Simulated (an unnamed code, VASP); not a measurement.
# InTeO2: VASP beside the unnamed code

POSCAR

```
InTeO2
1.0
    3.6568400000      0.0000000000      0.0000000000
   -1.8284200000      3.1669180000      0.0000000000
    0.0000000000     -2.1112750000      6.4379580000
In O Te
1 2 1
Direct
    0.5000000000      0.0000000000      0.5000000000
    0.1061000000      0.2122000000      0.3183000000
    0.8939000000      0.7878000000      0.6817000000
    0.0000000000      0.0000000000      0.0000000000
```

Contents of INCAR.step1:

```
SYSTEM = InTeO2
PREC = Accurate ; ENCUT = 660
ISMEAR = -1 ; SIGMA = 0.1
LREAL = .False. ; LASPH = .True.
NELM = 120 ; NBANDS = 24
GGA = PE ; ALGO = Normal
EDIFF = 1E-5 ; LWAVE = .True.
LCHARG = .False. ; GGA_COMPAT = .False.
```

The input INCAR.step2:

```
SYSTEM = InTeO2
PREC = Accurate ; ENCUT = 660
EDIFF = 1E-6 ; ISMEAR = -1
SIGMA = 0.1 ; LREAL = .False.
LASPH = .True. ; NELM = 120
ALGO = Normal ; ISIF = 2
LWAVE = .False. ; LCHARG = .False.
METAGGA = R2SCAN ; LMIXTAU = .True.
NBANDS = 24 ; ISTART = 1
GGA_COMPAT = .False.
```

File KPOINTS:

```
Automatic mesh
0
Gamma
  6 6 6
  0 0 0
```

Input for the unnamed code:

```yaml
crystal:
  lattice:
    - [3.65684, 0.0, 0.0]
    - [-1.82842, 3.166918, 0.0]
    - [0.0, -2.111275, 6.437958]
  atoms:
    - { symbol: In, position: [0.5, 0.0, 0.5] }
    - { symbol: O, position: [0.1061, 0.2122, 0.3183] }
    - { symbol: O, position: [0.8939, 0.7878, 0.6817] }
    - { symbol: Te, position: [0.0, 0.0, 0.0] }
  symmetry: { tolerance: 0.0003 }
kpoints:
  mp_grid: { grid: [6, 6, 6], shift: [0, 0, 0] }
magnetization:
  spin_polarized: false
scf:
  occupations: { method: fermi_dirac }
hamiltonian:
  pseudopotentials: { kind: paw }
  xc: r2scan
basis:
  ecutwfc: 500
output:
  forces: true
  stress: true
  eigenvalues: true
```

Alike in both runs: task single point; functional r2SCAN; k mesh 6 × 6 × 6; no spin polarisation.

|  | VASP | unnamed code |
| --- | --- | --- |
| version | VASP 6.6.1 | unnamed code |
| potentials or method | VASP PAW PBE potentials, release 64 (In_d, O, Te) | PAW plane waves |
| plane-wave cutoff (eV) | 660 | 500 |
| occupations | fermi-dirac, width 0.1 eV | fermi-dirac |
| valence electrons in the cell | 31 | 41 |

```tsv
	VASP	unnamed code	unnamed code less VASP
gap on the k mesh at the Fermi level (eV)	none	none	-
pressure (GPa)	-6.1	-6.1	+0.04
traceless stress, the component that is largest in VASP (GPa)	16.16	16.23	+0.076
rms of the force components (eV/Å)	1.070	1.082	+0.0114
```

VASP's potentials were made for PBE, not for r2SCAN. Atom by atom the forces differ by 0.011 eV/Å (rms over components). A gap of «none» marks a metal or a gap that the smearing closes. VASP's potentials hold 31 valence electrons a cell and the unnamed code's 41, so a difference there can come from the potentials and not from the codes. The unnamed code's warnings: structure snapped to symmetry.

Neither program's run includes spin-orbit coupling.

Cost of the runs:

|  | VASP | unnamed code |
| --- | --- | --- |
| wall time | not given | 4.2 s |
| run on | 1 core | 1 thread |
| processor | Intel Xeon 6975P-C (Granite Rapids) | Intel Xeon 6975P-C (Granite Rapids) |
| launch command | `mpirun -np 1 vasp_std > vasp.out` | `dft run input.yaml --threads 1 --pin off --max-ram 2560MiB --backend cpu --events-out ev --progress --plain --runs-dir out` |

Each time is that of a single run on a shared host, so it is rough. A run may also have computed things that aren't shown. The unnamed code was a development build.
